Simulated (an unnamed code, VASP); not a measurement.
Two plane-wave programs on Y2Si3O

File INCAR:

```
PREC = Accurate
ENCUT = 600
EDIFF = 1E-6
ISMEAR = 0
SIGMA = 0.1
LREAL = F
LASPH = T
NELM = 80
ALGO = Normal
ISIF = 3
LWAVE = F
LCHARG = F
GGA = PE
IBRION = 2
NSW = 90
EDIFFG = -0.04
```

The input KPOINTS:

```
regular mesh
0
Gamma
  6 6 2
```

File POSCAR:

```
Y2Si3O
1.0
    4.0934367100      0.0000000000      0.0000000000
   -2.0467183600      3.5450201800      0.0000000000
    0.0000000000      0.0000000000      8.3165617800
Y Si O
2 3 1
Direct
    0.0000000000      0.0000000000      0.0000000000
    0.6666666700      0.3333333300      0.5000000000
    0.3333333300      0.6666666700      0.5000000000
    0.6666666700      0.3333333300      0.8969726100
    0.6666666700      0.3333333300      0.1030273900
    0.0000000000      0.0000000000      0.5000000000
```

Input for the unnamed code:

```yaml
crystal:
  lattice:
    - [4.09343671, 0.0, 0.0]
    - [-2.04671836, 3.54502018, 0.0]
    - [0.0, 0.0, 8.31656178]
  atoms:
    - { symbol: "Y", position: [0.0, 0.0, 0.0] }
    - { symbol: "Y", position: [0.66666667, 0.33333333, 0.5] }
    - { symbol: Si, position: [0.33333333, 0.66666667, 0.5] }
    - { symbol: Si, position: [0.66666667, 0.33333333, 0.89697261] }
    - { symbol: Si, position: [0.66666667, 0.33333333, 0.10302739] }
    - { symbol: O, position: [0.0, 0.0, 0.5] }
basis:
  ecutwfc: 420
kpoints:
  mp_grid: { grid: [6, 6, 2] }
hamiltonian:
  xc: pbe
scf:
  occupations: { method: gaussian, width: 0.1 }
  lower_state_search: "off"
output:
  forces: true
  stress: true
  eigenvalues: true
relax:
  adjacent_minimum: "off"
  f_tol: 0.04
  max_steps: 70
  cell: { stress_tol: 0.4 }
```

Alike in both runs: task relaxation of cell and atoms; functional PBE; k mesh 6 × 6 × 2; occupations gaussian, width 0.1 eV; no spin polarisation.

|  | VASP | unnamed code |
| --- | --- | --- |
| version | VASP 6.6.1 | unnamed code |
| potentials or method | VASP PAW PBE potentials, release 64 (Y_sv, Si, O), cutoff 600 eV | scalar-relativistic, plane waves, PAW |
| valence electrons in the cell | 40 | 40 |

|  | VASP | unnamed code | unnamed code less VASP |
| --- | --- | --- | --- |
| gap on the k mesh at the Fermi level, each at its own relaxed structure (eV) | none | none | - |
| relaxed volume (Å³/atom) | 24.90 | 24.93 | +0.024 |
| relaxed cell length with the largest relative difference (Å) | 7.810 | 7.819 | +0.0095 |

A gap of «none» marks a metal or a gap that the smearing closes.

The k mesh is coarse, so the values compare programs but aren't converged. Noted on VASP's run: the volume moved by over 15 %.

Run times:

|  | unnamed code | VASP |
| --- | --- | --- |
| wall time | 30 s | not given |
| run on | 1 thread | 1 core |
| processor | Intel Xeon Platinum 8488C (Sapphire Rapids) | AMD EPYC 9R45 (Zen 5) |
| launch command | `dft run input.yaml --threads 1 --pin off --max-ram 2560MiB --backend cpu --events-out ev --progress --plain --runs-dir out` | `mpirun -np 1 vasp_std > vasp.out` |

Each run was timed once on a host shared with other jobs, which can slow it. The unnamed code's time covers its whole relaxation, of 10 steps. The unnamed code was a development build. These times show the scale of the cost.
